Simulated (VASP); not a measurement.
Sr2PbSe3, 6 atoms in the cell. Symmetry: P-4m2, No. 115, tetragonal system. The conventional cell has a = 4.579 Å, b = 4.579 Å, c = 10.044 Å, α = 90.00°, β = 90.00°, γ = 90.00°. Within 4.6 Å of Sr (site symmetry 2mm) lie 7 Se at 3.44 to 3.61 Å and 2 Pb at 3.49 Å and 4 Sr at 4.58 Å. Pb (site symmetry -4m2) has 8 Se at 3.24 to 4.43 Å and 4 Sr at 3.49 Å and 4 Pb at 4.58 Å within 4.6 Å. Within 4.6 Å of Se (site symmetry -4m2) lie 4 Pb at 3.24 Å and 4 Sr at 3.49 Å and 8 Se at 4.43 to 4.58 Å. Se (site symmetry 2mm) has 5 Sr at 3.44 to 3.61 Å and 10 Se at 4.07 to 4.58 Å and 2 Pb at 4.43 Å within 4.6 Å. 

* Program: VASP 6.6.1
* Task: relaxation of cell and atoms
* Functional: PBEsol
* Potentials or basis: VASP PAW PBE potentials, release 64 (Sr_sv, Pb_d, Se)
* Cutoff: 600 eV
* k mesh: 6 × 6 × 2
* Occupations: fermi-dirac, width 0.03 eV
* Spin: no spin polarisation
* Dipole correction: no
* Further INCAR settings: ALGO = Normal; EDIFF = 1e-06; IBRION = 2; EDIFFG = -0.01; NSW = 100; ISIF = 3

Potentials or basis: VASP PAW PBE potentials, release 64 (Sr_sv, Pb_d, Se).

Command:

```sh
$ cat potpaw_PBE.64/Sr_sv/POTCAR potpaw_PBE.64/Pb_d/POTCAR potpaw_PBE.64/Se/POTCAR > POTCAR
$ mpirun -np 1 vasp_std > vasp.out
```

Hardware: 1 thread of Intel(R) Xeon(R) 6975P-C (Granite Rapids), with other jobs on the host.

Problem. Estimate the wall time of this run.

Solution. Wall time 18 min on 1 thread of Intel(R) Xeon(R) 6975P-C (Granite Rapids), with other jobs on the host, peak memory 0.5 GiB. Counts: scf iterations 172, k points 20, ion steps 25.
